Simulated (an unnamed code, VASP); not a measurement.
## Two plane-wave programs on GaP

File INCAR:

```
SYSTEM = GaP
ALGO = Normal ; EDIFF = 1E-7
EDIFFG = -0.002 ; ENCUT = 450
GGA = PS ; GGA_COMPAT = .FALSE.
IBRION = 2 ; ISIF = 2
ISMEAR = 0 ; LASPH = .TRUE.
LCHARG = .FALSE. ; LREAL = .FALSE.
LWAVE = .FALSE. ; NELM = 120
NELMIN = 4 ; NSW = 60
PREC = Accurate ; SIGMA = 0.02
```

Contents of KPOINTS:

```
k-points
0
G
  8 8 8
  0 0 0
```

File POSCAR:

```
GaP
1.0
   -0.0205753998      2.7260561159      2.7466315157
    2.7260561159     -0.0205753998      2.7466315157
    2.7054807161      2.7054807161      0.0000000000
Ga P
1 1
Direct
   -0.0010684200     -0.0010684200      0.0010684200
    0.2510684200      0.2510684200      0.2489315800
```

Input for the unnamed code:

```yaml
crystal:
  lattice:
    - [-0.0205753998, 2.7260561159, 2.7466315157]
    - [2.7260561159, -0.0205753998, 2.7466315157]
    - [2.7054807161, 2.7054807161, 0.0]
  atoms:
    - { symbol: Ga, position: [-0.00106842, -0.00106842, 0.00106842] }
    - { symbol: P, position: [0.25106842, 0.25106842, 0.24893158] }
basis:
  ecutwfc: 420
kpoints:
  mp_grid: { grid: [8, 8, 8] }
hamiltonian:
  xc: pbesol
  pseudopotentials: { kind: paw, paw: { folder: soft_1 } }
scf:
  occupations: { method: gaussian, width: 0.02 }
output:
  forces: true
  stress: true
  eigenvalues: true
relax:
  adjacent_minimum: "off"
  f_tol: 0.002
  max_steps: 40
```

Change from the starting cell: strained cell.

Alike in both runs: task relaxation of the atoms; functional PBEsol; k mesh 8 × 8 × 8; occupations gaussian, width 0.02 eV; no spin polarisation.

|  | VASP | unnamed code |
| --- | --- | --- |
| version | VASP 6.6.1 | unnamed code |
| potentials or method | VASP PAW PBE potentials, release 64 (Ga_d, P) | scalar-relativistic, plane waves, PAW |
| plane-wave cutoff (eV) | 450 | 420 |
| valence electrons in the cell | 18 | 18 |

|  | VASP | unnamed code | unnamed code less VASP |
| --- | --- | --- | --- |
| gap on the k mesh at the Fermi level, each at its own relaxed structure (eV) | 1.41 | 1.41 | -0.002 |

VASP's potentials were made for PBE, not for PBEsol, and the unnamed code warns of the same on its side. The unnamed code's warnings: stress scf threshold loose.

Time and hardware:

- unnamed code: 4.7 s of wall time on 4 threads of an Arm Neoverse V1, started by `dft run input.yaml --threads 4 --pin off --max-ram 10240MiB --backend cpu --events-out ev --progress --plain --runs-dir out`.

Each time is that of a single run on a shared host, so it is rough. The unnamed code's time covers its whole relaxation, of 3 steps. The unnamed code was a development build.
